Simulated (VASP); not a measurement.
# Ni (Fm-3m) in VASP: a series of runs

Runs on Ni. Level: PBEsol. Tasks: relaxation of cell and atoms, single point.

All numbers are computed with VASP 6.6.1; they aren't measurements. Logs are shortened: lines on timing, memory, paths and dates and some standing lists are left out, and cuts for length are marked.

**1. The cell of the first run**

It takes space group Fm-3m (No. 225, cubic). Conventional cell: a = 3.458 Å, b = 3.458 Å, c = 3.458 Å, α = 90.00°, β = 90.00°, γ = 90.00°. Ni (site symmetry m-3m) has 12 Ni at 2.45 Å within 3.2 Å.

**2. Relaxation of cell and atoms, PBEsol**

Input file INCAR:

```
SYSTEM = Ni
PREC = Accurate ; ENCUT = 600
EDIFF = 1E-7 ; ISMEAR = 0
SIGMA = 0.1 ; LREAL = .False.
LASPH = .True. ; NELM = 60
ALGO = Fast ; ISIF = 3
LWAVE = .False. ; LCHARG = .False.
GGA = PS ; IBRION = 2
NSW = 100 ; EDIFFG = -0.01
```

Input file KPOINTS:

```
regular mesh
0
Gamma
  28 28 28
  0 0 0
```

Input file POSCAR:

```
Ni
1.0
    0.0000000000      1.7292007403      1.7292007403
    1.7292007403      0.0000000000      1.7292007403
    1.7292007403      1.7292007403      0.0000000000
Ni
1
Direct
    0.5000000000      0.5000000000      0.5000000000
```

Potentials or basis: VASP PAW PBE potentials, release 64 (Ni).

Started as:

```
> cat potpaw_PBE.64/Ni/POTCAR > POTCAR
> mpirun -np 1 vasp_std > vasp.out
```

OUTCAR:

```text
SYSTEM = Ni
   PREC = Accurate
   ENCUT = 600
   EDIFF = 1E-7
   ISMEAR = 0
   LREAL = .False.
   LASPH = .True.
   NELM = 60
   ISIF = 3
   GGA = PS
   IBRION = 2
   NSW = 100
   EDIFFG = -0.01

 ion  position               nearest neighbor table
   1  0.500  0.500  0.500-

  LATTYP: Found a face centered cubic cell.
 ALAT       =     3.4584014806

  Lattice vectors:

 A1 = (   0.0000000000,   1.7292007403,   1.7292007403)
 A2 = (   1.7292007403,   0.0000000000,   1.7292007403)
 A3 = (   1.7292007403,   1.7292007403,   0.0000000000)

Analysis of symmetry for initial positions (statically):
=====================================================================
 Subroutine PRICEL returns:
 Original cell was already a primitive cell.

 Routine SETGRP: Setting up the symmetry group for a
 face centered cubic supercell.

 Subroutine GETGRP returns: Found 48 space group operations
 (whereof 48 operations were pure point group operations)
 out of a pool of 48 trial point group operations.

The static configuration has the point symmetry O_h .

Analysis of symmetry for dynamics (positions and initial velocities):
=====================================================================
 Subroutine PRICEL returns:
 Original cell was already a primitive cell.

 Routine SETGRP: Setting up the symmetry group for a
 face centered cubic supercell.

 Subroutine GETGRP returns: Found 48 space group operations
 (whereof 48 operations were pure point group operations)
 out of a pool of 48 trial point group operations.

The dynamic configuration has the point symmetry O_h .

 Subroutine INISYM returns: Found 48 space group operations
 (whereof 48 operations are pure point group operations),
 and found     1 'primitive' translations

----------------------------------------------------------------------------------------

                                     Primitive cell

  volume of cell :      10.3411

  direct lattice vectors                    reciprocal lattice vectors
     0.000000000  1.729200740  1.729200740    -0.289150929  0.289150929  0.289150929
     1.729200740  0.000000000  1.729200740     0.289150929 -0.289150929  0.289150929
     1.729200740  1.729200740  0.000000000     0.289150929  0.289150929 -0.289150929

  length of vectors
     2.445459139  2.445459139  2.445459139     0.500824100  0.500824100  0.500824100

  position of ions in fractional coordinates (direct lattice)
     0.500000000  0.500000000  0.500000000

  ion indices of the primitive-cell ions
   primitive index   ion index
                 1           1

----------------------------------------------------------------------------------------

 KPOINTS: regular mesh

Automatic generation of k-mesh.
 Grid dimensions read from file:
 generate k-points for:   28   28   28

 Generating k-lattice:

  Cartesian coordinates                     Fractional coordinates (reciprocal lattice)
    -0.010326819  0.010326819  0.010326819     0.035714286  0.000000000  0.000000000
     0.010326819 -0.010326819  0.010326819     0.000000000  0.035714286  0.000000000
     0.010326819  0.010326819 -0.010326819     0.000000000  0.000000000  0.035714286

  Length of vectors
     0.017886575  0.017886575  0.017886575

  Shift w.r.t. Gamma in fractional coordinates (k-lattice)
     0.000000000  0.000000000  0.000000000

 Subroutine IBZKPT returns following result:
 ===========================================

 Found    624 irreducible k-points:

 Following reciprocal coordinates:
            Coordinates               Weight
  0.000000  0.000000  0.000000      1.000000
  0.035714  0.000000  0.000000      8.000000
  0.071429  0.000000  0.000000      8.000000
  0.107143  0.000000  0.000000      8.000000
  0.142857  0.000000  0.000000      8.000000
  0.178571  0.000000  0.000000      8.000000
[... 16 lines left out ...]
  0.285714  0.035714  0.000000     24.000000
  0.321429  0.035714  0.000000     24.000000
 [... further k-points ...]
   k-points           NKPTS =    624   k-points in BZ     NKDIM =    624   number of bands    NBANDS=      9
   number of dos      NEDOS =    301   number of ions     NIONS =      1
   total plane-waves  NPLWV =   8000
   dimension x,y,z NGX =    20 NGY =   20 NGZ =   20
   dimension x,y,z NGXF=    40 NGYF=   40 NGZF=   40
   ions per type =               1
   NGX,Y,Z   is equivalent  to a cutoff of  13.60, 13.60, 13.60 a.u.
   NGXF,Y,Z  is equivalent  to a cutoff of  27.19, 27.19, 27.19 a.u.
 SYSTEM =  Ni
   PREC   = accura    normal or accurate (medium, high low for compatibility)
   ISTART =      0    job   : 0-new  1-cont  2-samecut
   ICHARG =      2    charge: 1-file 2-atom 10-const
   ISPIN  =      1    spin polarized calculation?
   LNONCOLLINEAR =      F non collinear calculations
   LSORBIT =      F    spin-orbit coupling
   LASPH  =      T    aspherical Exc in radial PAW
   ENCUT  =  600.0 eV  44.10 Ry    6.64 a.u.   4.88  4.88  4.88*2*pi/ulx,y,z
   NELM   =     60;   NELMIN=  2; NELMDL= -5     # of ELM steps
   EDIFF  = 0.1E-06   stopping-criterion for ELM
   LREAL  =      F    real-space projection
   EDIFFG = -.1E-01   stopping-criterion for IOM
   NSW    =    100    number of steps for IOM
   IBRION =      2    ionic relax: 0-MD 1-quasi-New 2-CG
   NFREE  =      1    steps in history (QN), initial steepest desc. (CG)
   ISIF   =      3    stress and relaxation
   ISYM   =      2    0-nonsym 1-usesym 2-fastsym
   POTIM  = 0.5000    time-step for ionic-motion
   TEBEG  =    0.0;   TEEND  =   0.0 temperature during run
   PSTRESS=    0.0 pullay stress
   NELECT =      10.0000    total number of electrons
   NUPDOWN=      -1.0000    fix difference up-down
   EMIN   =  10.00;   EMAX   =-10.00  energy-range for DOS
   EFERMI =   0.00;   METHOD = LEGACY
   ISMEAR =     0;   SIGMA  =   0.10  broadening in eV -4-tet -1-fermi 0-gaus
   EFERMI_NEDOS =   21; number of points for ismear=-14 and -15
   IALGO  =     68    algorithm
   IMIX   =      4    mixing-type and parameters
     AMIX     =   0.40;   BMIX     =  1.00
     AMIX_MAG =   1.60;   BMIX_MAG =  1.00
  volume/ion in A,a.u.               =      10.34        69.79
  Fermi-wavevector in a.u.,A,eV,Ry     =   1.618898  3.059273 35.658556  2.620830
  Thomas-Fermi vector in A             =   2.713086
   LORBIT       =      0    0 simple, 1 ext, 2 COOP (PROOUT), +10 PAW based schemes
   GGA     = PS    functional components
   LHFCALC =     F    Hartree Fock is set to
   AEXX    =    0.0000 exact exchange contribution
   IVDW    =     0    specifies the selected vdW correction
   LEPSILON=     F    determine dielectric tensor
   LRPA    =     F    only Hartree local field effects (RPA)
 conjugate gradient relaxation of ions
 non-spin polarized calculation
 RMM-DIIS sequential band-by-band and
 Gauss-broadening in eV      SIGMA  =   0.10
  energy-cutoff  :      600.00
  volume of cell :       10.34
 maximum number of plane-waves:       360
   NGX =  9   NGY =  9   NGZ =  9

--------------------------------------- Ionic step        1  -------------------------------------------

 number of electron      10.0000000 magnetization

 number of electron       9.9999994 magnetization

 Free energy of the ion-electron system (eV)
  ---------------------------------------------------
  ext. energy  EPLUGINS =         0.00000000
  ---------------------------------------------------
  free energy    TOTEN  =        -6.09296400 eV

  energy without entropy =       -6.07438235  energy(sigma->0) =       -6.08367318

------------------------ aborting loop because EDIFF is reached ----------------------------------------

  FORCE on cell =-STRESS in cart. coord.  units (eV):
  Direction    XX          YY          ZZ          XY          YZ          ZX
  --------------------------------------------------------------------------------------
  -------------------------------------------------------------------------------------
  Total       -0.0267759     -0.0267759     -0.0267759      0.0000000      0.0000000      0.0000000
  in kB       -4.1484734     -4.1484734     -4.1484734      0.0000000      0.0000000      0.0000000
  external PRESSURE =      -4.1484734 kB  Pullay stress =       0.0000000 kB
[... 55 lines left out ...]
  energy  without entropy=       -6.0744705255  energy(sigma->0) =       -6.08371903

--------------------------------------- Ionic step        3  -------------------------------------------

 number of electron       9.9999994 magnetization

 Free energy of the ion-electron system (eV)
  ---------------------------------------------------
  ext. energy  EPLUGINS =         0.00000000
  ---------------------------------------------------
  free energy    TOTEN  =        -6.09299375 eV

  energy without entropy =       -6.07445816  energy(sigma->0) =       -6.08372595

 E-fermi :   9.7722     XC(G=0): -13.7512

 val. band max:        9.7713928542   @ k =  -0.4643   0.2143   0.0357
 cond. band min:       9.7722775318   @ k =   0.5000   0.1786   0.0357
 fundamental gap:      0.0008846776
 Fermi energy:         9.7721679696

 k-point     1 :       0.0000    0.0000    0.0000
  band No.  band energies     occupation
      1       0.5147      2.00000
      2       7.7658      2.00000
      3       7.7658      2.00000
      4       7.7658      2.00000
      5       8.9759      2.00000
      6       8.9759      2.00000
      7      34.0446      0.00000
      8      38.3549      0.00000
      9      38.3549      0.00000
[... 265 lines left out ...]
 k-point    24 :       0.3214    0.0357    0.0000
  band No.  band energies     occupation
      1       3.8305      2.00000
      2       7.4242      2.00000
      3       7.9034      2.00000
      4       7.9432      2.00000
      5       9.2424      2.00000
      6       9.3716      2.00000
      7      22.1155      0.00000
      8      33.3467      0.00000
      9      34.7266      0.00000

 [... further k-points ...]

------------------------ aborting loop because EDIFF is reached ----------------------------------------

  FORCE on cell =-STRESS in cart. coord.  units (eV):
  Direction    XX          YY          ZZ          XY          YZ          ZX
  --------------------------------------------------------------------------------------
  -------------------------------------------------------------------------------------
  Total       -0.0000188     -0.0000188     -0.0000188      0.0000000      0.0000000      0.0000000
  in kB       -0.0029179     -0.0029179     -0.0029179      0.0000000      0.0000000      0.0000000
  external PRESSURE =      -0.0029179 kB  Pullay stress =       0.0000000 kB
[... 16 lines left out ...]
  FREE ENERGIE OF THE ION-ELECTRON SYSTEM (eV)
  ---------------------------------------------------
  free  energy   TOTEN  =        -6.0929937464 eV

  energy  without entropy=       -6.0744581605  energy(sigma->0) =       -6.08372595

 reached required accuracy - stopping structural energy minimisation
```

It took 2.5 min on 1 thread of AMD EPYC 7R43 (Zen 3), shared host; peak memory 0.16 GiB.

What came out:

- Free energy: -6.0930 eV
- Relaxed volume: 10.32 Å³/atom
- Relaxed cell: a = 2.444 Å, b = 2.444 Å, c = 2.444 Å, α = 60.00°, β = 60.00°, γ = 60.00°
- Space group after relaxing (to 0.1 Å): Fm-3m (No. 225)
- Energy gained by relaxing: 0.0 meV/atom
- Ionic steps: 3
- Pressure after relaxing: 0.0 GPa
- Band gap on the k mesh: zero (bands 5 and 6 overlap by 1.04 eV)

Final structure:
```
Ni
1.0
     0.00000    1.72799    1.72799
     1.72799    0.00000    1.72799
     1.72799    1.72799    0.00000
Ni
1
Cartesian
  1.7280 1.7280 1.7280
```

Levels at points of the mesh, in eV from the Fermi level:
```csv
k point,band 1,band 2,band 3,band 4,band 5,band 6,band 7,band 8,band 9
"(0.00, 0.00, 0.00)",-9.26,-2.01,-2.01,-2.01,-0.80,-0.80,24.27,28.58,28.58
"(0.50, 0.00, 0.00)",-4.75,-2.05,-2.05,-0.27,0.00,0.00,6.43,22.74,25.78
"(0.50, 0.50, 0.00)",-4.62,-4.00,-0.01,0.19,0.19,2.60,10.00,15.46,15.46
```

Caveat: the PAW data sets were made with another functional, which shifts forces and pressure a little; the run has no spin polarisation. Spin polarisation is off, so any magnetic state and its effect on volume and gap are missing.

**3. Single point, PBEsol, collinear spin, ferromagnetic start**

This run uses another cell than the first one, of 10.40 Å³/atom.

Input file INCAR:

```
SYSTEM = Ni
PREC = Accurate ; ENCUT = 520
EDIFF = 1E-7 ; ISMEAR = 0
SIGMA = 0.1 ; LREAL = .False.
LASPH = .True. ; NELM = 150
ALGO = Normal ; ISIF = 2
LWAVE = .False. ; LCHARG = .False.
ISPIN = 2 ; MAGMOM = 0.81
LORBIT = 11 ; LMAXMIX = 4
GGA = PS ; NBANDS = 15
```

Input file KPOINTS:

```
Automatic mesh
0
Gamma
  8 8 8
  0 0 0
```

Input file POSCAR:

```
Ni
1.0
    0.0000000000      1.7324730201      1.7324730201
    1.7324730201      0.0000000000      1.7324730201
    1.7324730201      1.7324730201      0.0000000000
Ni
1
Direct
    0.0000000000      0.0000000000      0.0000000000
```

Potentials or basis: VASP PAW PBE potentials, release 64 (Ni).

Started as:

```
> cat potpaw_PBE.64/Ni/POTCAR > POTCAR
> mpirun -np 1 vasp_std > vasp.out
```

Wall time 23 s (1 thread of Intel Xeon 8259CL, shared host); peak memory 0.12 GiB.

Results (log left out):

* Free energy: -6.1385 eV
* Pressure: 0.0 GPa
* Net moment: 0.70 μB per cell
* Site moments: Ni +0.70 μB
* Valence electrons inside the program's atomic spheres: Ni 9.40

Levels at points of the mesh, in eV from the Fermi level:
Spin up:
```
           k point  band 1  band 2  band 3  band 4  band 5  band 6  band 7  band 8  band 9  band 10
(0.00, 0.00, 0.00)   -9.38   -2.59   -2.59   -2.59   -1.35   -1.35   24.09   28.28   28.28    28.28
(0.50, 0.00, 0.00)   -5.13   -2.58   -2.58   -0.63   -0.63   -0.42    5.95   22.56   25.40    25.40
(0.50, 0.50, 0.00)   -4.98   -4.48   -0.59   -0.48   -0.48    2.42    9.58   15.19   15.19    20.25
```
Spin down:
```csv
k point,band 1,band 2,band 3,band 4,band 5,band 6,band 7,band 8,band 9,band 10
"(0.00, 0.00, 0.00)",-9.36,-1.80,-1.80,-1.80,-0.66,-0.66,23.99,28.30,28.30,28.30
"(0.50, 0.00, 0.00)",-4.66,-1.90,-1.90,-0.43,0.19,0.19,6.42,22.47,25.52,25.52
"(0.50, 0.50, 0.00)",-4.56,-3.83,0.13,0.42,0.42,2.44,9.90,15.24,15.24,20.49
```

Caveat: the k points lie up to 0.39 Å⁻¹ apart; the PAW data sets were made with another functional, which shifts forces and pressure a little.

[end of part 1 of 2]
